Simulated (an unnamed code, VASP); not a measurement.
**In: VASP beside the unnamed code**

```xyz
3
Lattice="1.7024 0.9829 8.3684 -1.7024 0.9829 8.3684 0.0000 -1.9657 8.3684" Properties=species:S:1:pos:R:3 pbc="T T T"
In    0.0000    0.0000    0.0000
In    0.0000    0.0000   19.5322
In    0.0000    0.0000    5.5731
```

Change from the starting cell: volume scaled by 1.06.

Alike in both runs: task single point; functional PBE; k mesh 14 × 14 × 14; occupations fermi-dirac, width 0.05 eV; no spin polarisation.

|  | VASP | unnamed code |
| --- | --- | --- |
| version | VASP 6.6.1 | unnamed code |
| potentials or method | VASP PAW PBE potentials, release 64 (In_d), cutoff 520 eV | all-electron LAPW, scalar-relativistic |

```csv
,VASP,unnamed code,unnamed code less VASP
pressure (GPa),-0.5,-0.5,+0.04
"traceless stress, the component that is largest in VASP (GPa)",0.11,0.11,-0.003
```

The unnamed code ran all-electron here, and VASP with PAW potentials.

Cost of the runs:

|  | VASP | unnamed code |
| --- | --- | --- |
| wall time | not given | 70 s |
| run on | 1 core | 1 thread |
| processor | Intel Xeon 8259CL | Intel Xeon 6975P-C (Granite Rapids) |
| launch command | `mpirun -np 1 vasp_std > vasp.out` | `dft run input.yaml --threads 1 --pin off --max-ram 6144MiB --backend cpu --events-out ev --progress --plain --runs-dir out` |

Each time is that of a single run on a shared host, so it is rough. A run may also have computed things that aren't shown. The unnamed code was a development build.
